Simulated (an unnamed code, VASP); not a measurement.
# One calculation of Na2I, two programs

```
CELL_PARAMETERS angstrom
0.00000 3.89198 3.89198
3.89198 0.00000 3.89198
3.89198 3.89198 0.00000
ATOMIC_POSITIONS crystal
Na 0.25000 0.25000 0.25000
Na 0.75000 0.75000 0.75000
I 0.00000 0.00000 0.00000
```

Alike in both runs: functional PBEsol; k mesh 10 × 10 × 10; occupations gaussian, width 0.1 eV; no spin polarisation.

The unnamed code relaxed the structure, and its values are those at the end. VASP's run is a single point on that final structure, the one shown.

```csv
,VASP,unnamed code
version,VASP 6.6.1,unnamed code
potentials or method,"VASP PAW PBE potentials, release 64 (Na_pv, I), cutoff 520 eV","scalar-relativistic, plane waves, PAW"
valence electrons in the cell,21,35
```

```tsv
	VASP	unnamed code	unnamed code less VASP
gap on the k mesh at the Fermi level (eV)	none	none	-
pressure (GPa)	0.1	0.1	-0.01
```

VASP's potentials were made for PBE, not for PBEsol. A gap of «none» marks a metal or a gap that the smearing closes. VASP's potentials hold 21 valence electrons a cell and the unnamed code's 35, so a difference there can come from the potentials and not from the codes.

Spin-orbit coupling is off throughout.

Time and hardware:

|  | unnamed code | VASP |
| --- | --- | --- |
| wall time | 36 s | not given |
| run on | 1 thread | 1 core |
| processor | Arm Neoverse V1 | Intel Xeon Platinum 8259CL (Skylake/Cascade Lake) |
| launch command | `dft run input.yaml --threads 1 --pin off --max-ram 2560MiB --backend cpu --events-out ev --progress --plain --runs-dir out` | `mpirun -np 1 vasp_std > vasp.out` |

Each time is that of a single run on a shared host, so it is rough. The unnamed code's time covers its whole relaxation, of 5 steps. The unnamed code was a development build.
